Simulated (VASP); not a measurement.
SnSe2: single point with r2SCAN

SnSe2:

```
Sn Se
1.0
     3.80220    0.00000    0.00000
    -1.90110    3.29280    0.00000
     0.00000    0.00000    6.56465
Sn Se
1 2
Direct
  0.00000 0.00000 0.00000
  0.33333 0.66667 0.24145
  0.66667 0.33333 0.75855
```

This cell differs from its parent crystal: in-plane strain -0.01, then relaxed in part.

```json
{
  "Program": "VASP 6.6.1",
  "Task": "single point",
  "Functional": "r2SCAN",
  "Potentials or basis": "VASP PAW PBE potentials, release 64 (Sn_d, Se)",
  "Cutoff": "550 eV",
  "k mesh": "6 × 6 × 4",
  "Occupations": "gaussian, width 0.01 eV",
  "Spin": "no spin polarisation"
}
```

```json
{
 "Pressure": "1.0 GPa",
 "Largest force": "0.014 eV/Å",
 "Band gap on the k mesh": "0.99 eV (least direct gap 1.46 eV)"
}
```

Forces on the atoms (eV/Å):
```
Sn   0.000  0.000  0.000
Se   0.000  0.000  0.014
Se   0.000  0.000 -0.014
```

Stress tensor (GPa, compression positive):
```
1.49 0.00 0.00
0.00 1.49 0.00
0.00 0.00 0.10
```

Levels at points of the mesh, in eV from the valence-band top:
| k point | band 11 | band 12 | band 13 | band 14 | band 15 | band 16 |
| --- | --- | --- | --- | --- | --- | --- |
| (0.00, 0.00, 0.00) | -0.42 | -0.16 | -0.16 | 1.61 | 3.71 | 5.12 |
| (0.50, 0.00, 0.00) | -2.42 | -1.04 | -0.29 | 1.32 | 4.36 | 5.99 |
| (0.00, 0.00, 0.50) | -0.56 | -0.08 | -0.08 | 2.77 | 3.65 | 4.97 |
| (0.50, 0.00, 0.50) | -2.14 | -0.77 | -0.51 | 0.99 | 4.69 | 5.22 |

Wall time 3.1 min on 1 thread of Intel(R) Xeon(R) Processor (Emerald Rapids), with other jobs on the host, peak memory 0.23 GiB.

Caveat: the cell differs from its parent crystal (in-plane strain -0.01, then relaxed in part); the PAW data sets were made with another functional, which shifts forces and pressure a little; spin-orbit coupling is left out, which moves the levels of the heavy elements. A k mesh can miss the band edges.
